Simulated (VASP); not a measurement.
SiO2, 9 atoms in the cell. The typed cell holds 9 atoms: a = 5.105 Å, b = 5.105 Å, c = 5.585 Å, α = 90.00°, β = 90.00°, γ = 120.00°.  This cell differs from its parent crystal: all Si atoms moved +0.312 Å, as atom 1 along Cartesian [1 -1 0].

```yaml
Program: VASP 6.6.1
Task: single point
Functional: PBE
Potentials_or_basis: VASP PAW PBE potentials, release 64 (Si, O)
Cutoff: 600 eV
k_mesh: 6 × 6 × 4
Occupations: gaussian, width 0.05 eV
Spin: no spin polarisation
Dipole_correction: no
Further_INCAR_settings: ALGO = Normal; EDIFF = 1e-06; NBANDS = 34
```

Potentials or basis: VASP PAW PBE potentials, release 64 (Si, O).

The run is started by

```sh
$ cat potpaw_PBE.64/Si/POTCAR potpaw_PBE.64/O/POTCAR > POTCAR
$ mpirun -np 1 vasp_std > vasp.out
```

Hardware: 1 thread of Oxide Virtual Turin-like Processor, with other jobs on the host.

Question: Estimate the wall time of this run.

Answer: Run time: 7.9 min on 1 thread of Oxide Virtual Turin-like Processor (shared host), peak memory 0.42 GiB. Counts: scf iterations 15, k points 76.
